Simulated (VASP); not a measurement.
Runs of VASP 6.6.1 on PbSe. The structure is that of space group Fm-3m (No. 225), or close to it. The cells are those of the table. 

```csv
cell,gap on the mesh (eV),pressure (GPa)
"a = 4.349, b = 4.349, c = 4.314 Å, angles 60.3, 60.3, 59.5°, 2 atoms",(a),0.0
"a = 4.384, b = 4.384, c = 4.349 Å, angles 60.3, 60.3, 59.5°, 2 atoms",0.38,-1.1
"a = 4.362, b = 4.362, c = 4.291 Å, angles 60.5, 60.5, 58.9°, 2 atoms",0.28,(b)
"a = 4.375, b = 4.375, c = 4.268 Å, angles 60.8, 60.8, 58.4°, 2 atoms",0.25,0.3
"a = 4.361, b = 4.361, c = 4.395 Å, angles 59.7, 59.7, 60.5°, 2 atoms",0.38,-1.1
```

Alike in all rows: task single point; level PBE+D3(BJ); potentials or basis VASP PAW PBE potentials, release 64 (Pb_d, Se); no spin polarisation; k mesh 10 × 10 × 10; cutoff (eV) 520; smearing gaussian 0.03 eV.

Problem. Estimate the missing entries.

Solution. (a) 0.30; (b) 0.1.

Caveats: spin-orbit coupling is left out, which moves the levels of the heavy elements; the stress differs along the axes, from -3 to 2 GPa (at least some runs).

A k mesh can miss the band edges, and the runs leave out spin-orbit coupling on Pb, Se.

Time and hardware: 5 timed runs behind this (PBE+D3(BJ) single point; inputs of 2 atoms) took 46 to 64 s of wall time each (median 57 s), on one MPI rank of Intel Xeon Platinum 8488C (Sapphire Rapids). Launch command: `mpirun -np 1 vasp_std > vasp.out`. The hosts were shared with other jobs, which can slow a run.
